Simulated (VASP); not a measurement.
Sc12H (a cell with a defect): single point with PBE+D3(BJ)

System: Sc12H (a cell with a defect).

```xyz
13
Lattice="6.6200 0.0000 0.0000 -4.9650 8.5996 0.0000 0.0000 0.0000 5.2761" Properties=species:S:1:pos:R:3 pbc="T T T"
Sc   -0.5518    0.0470   -0.4353
Sc   -0.0939    1.9834    2.9557
Sc   -1.4961    2.6652    0.0759
Sc   -1.5196    4.3753    3.2984
Sc   -2.8147    5.4723    0.7258
Sc   -3.3426    7.8385    2.3599
Sc    2.7969    0.2333   -0.4612
Sc    3.2286    1.8615    2.3379
Sc    1.9959    3.1812    0.0063
Sc    1.9744    5.0731    2.9245
Sc    0.1761    5.3802   -0.1418
Sc   -0.3606    7.8196    2.3093
H    -0.2628    5.7876    3.2638
```

- Program: VASP 6.6.1
- Task: single point
- Functional: PBE
- Dispersion: D3(BJ)
- Potentials or basis: VASP PAW PBE potentials, release 64 (Sc_sv, H)
- Cutoff: 400 eV
- k mesh: 3 × 2 × 3
- Occupations: fermi-dirac, width 0.1 eV
- Spin: no spin polarisation

```
Pressure                   : 0.1 GPa
Largest force              : 2.696 eV/Å
Band gap on the k mesh     : zero (an odd number of electrons rules out a gap without spin polarisation)
Dispersion energy per atom : -0.363 eV
```

Forces in eV/Å, atoms in the order of the input:
```
Sc   0.853 -1.435  1.201
Sc   1.339 -0.343 -1.678
Sc  -0.596  0.049  1.590
Sc  -1.456  1.013 -2.031
Sc  -0.019  0.454 -1.496
Sc  -1.352  0.095  0.026
Sc   0.427 -0.254  0.831
Sc   0.396  0.676  0.599
Sc  -0.720 -0.825 -0.192
Sc  -0.798 -0.241 -0.114
Sc   0.373  1.532  1.742
Sc   0.537 -1.210 -0.159
H    1.016  0.490 -0.318
```

Stress tensor (GPa, compression positive):
```
-1.81 -0.50 -1.34
-0.50  0.63 -0.38
-1.34 -0.38  1.39
```

Levels at points of the mesh, in eV from the Fermi level:
```csv
k point,band 65,band 66,band 67,band 68,band 69,band 70
"(0.00, 0.00, 0.00)",-0.24,-0.16,-0.12,0.11,0.18,0.21
"(0.00, 0.50, 0.00)",-0.30,-0.13,-0.12,0.15,0.25,0.30
```

Wall time 7.9 min on 1 thread of Intel Xeon 8259CL (shared host), peak memory 0.36 GiB.

Caveat: the k points lie up to 0.40 Å⁻¹ apart, too coarse for converged energies and pressures of a metal; the atoms stand as in a frame of molecular dynamics.
